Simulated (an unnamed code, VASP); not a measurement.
# PtPb: VASP beside the unnamed code

The input INCAR:

```
SYSTEM = PtPb
  PREC = Accurate
  ENCUT = 430
  EDIFF = 1E-8
  ISMEAR = -1
  SIGMA = 0.05
  LREAL = .FALSE.
  LASPH = .TRUE.
  NELM = 120
  ALGO = Normal
  ISIF = 2
  LWAVE = .FALSE.
  LCHARG = .FALSE.
  LEFG = .TRUE.
  NBANDS = 40
  GGA_COMPAT = .FALSE.
```

The input KPOINTS:

```
regular mesh
0
G
  10 10 7
  0 0 0
```

File POSCAR:

```
PtPb
1.0
    4.1632418248      0.0000000000      0.0000000000
   -2.0816209124      3.6054731824      0.0000000000
    0.0000000000      0.0000000000      5.3446218092
Pt Pb
2 2
Direct
    0.3333333333      0.6666666667      0.2500000000
    0.6666666667      0.3333333333      0.7500000000
    0.0000000000      0.0000000000      0.0000000000
    0.0000000000      0.0000000000      0.5000000000
```

Input for the unnamed code:

```yaml
crystal:
  lattice:
    - [4.1632418248, 0.0, 0.0]
    - [-2.0816209124, 3.6054731824, 0.0]
    - [0.0, 0.0, 5.3446218092]
  atoms:
    - { symbol: Pt, position: [0.3333333333, 0.6666666667, 0.25] }
    - { symbol: Pt, position: [0.6666666667, 0.3333333333, 0.75] }
    - { symbol: Pb, position: [0.0, 0.0, 0.0] }
    - { symbol: Pb, position: [0.0, 0.0, 0.5] }
kpoints:
  mp_grid: { grid: [10, 10, 7] }
scf:
  occupations: { method: fermi_dirac, width: 0.05 }
hamiltonian:
  xc: lda
  pseudopotentials: { kind: paw }
output:
  forces: true
  stress: true
  eigenvalues: true
  efg: { contact_densities: true }
  write_density: true
  write_potential: true
  elf: true
  volumetric_format: npy
```

Change from the starting cell: volume scaled by 0.94, PAW files.

Alike in both runs: task electric field gradients; functional LDA; k mesh 10 × 10 × 7; occupations fermi-dirac, width 0.05 eV; no spin polarisation.

|  | VASP | unnamed code |
| --- | --- | --- |
| version | VASP 6.6.1 | unnamed code |
| potentials or method | VASP PAW LDA potentials, release 64 (Pt_sv_GW, Pb_d) | PAW with the unnamed code's default frozen-core files, scalar-relativistic |
| plane-wave cutoff (eV) | 430 | 420 |
| valence electrons in the cell | 64 | 64 |

The unnamed code gave:

| Item | Value |
| --- | --- |
| size of Vzz on the site where it differs most (V/Å²) | 86.3 |

Problem. Estimate VASP's values.

Solution. Size of Vzz on the site where it differs most (V/Å²): 6.5.

LDA's correlation is that of Perdew and Zunger in VASP and of Perdew and Wang (1992) in the unnamed code. One of these differences is far larger than is usual between the two programs; its cause wasn't traced.

Neither program's run includes spin-orbit coupling.

Cost of the runs:

|  | VASP | unnamed code |
| --- | --- | --- |
| wall time | not given | 14 s |
| run on | 1 core | 1 thread |
| processor | AMD EPYC 7R43 (Zen 3) | Arm Neoverse V2 |
| launch command | `mpirun -np 1 vasp_std > vasp.out` | `dft run input.yaml --threads 1 --pin off --max-ram 4096MiB --backend cpu --events-out ev --progress --plain --runs-dir out` |

Each time is that of a single run on a shared host, so it is rough. A time includes anything else that the run computed. The unnamed code was a development build.
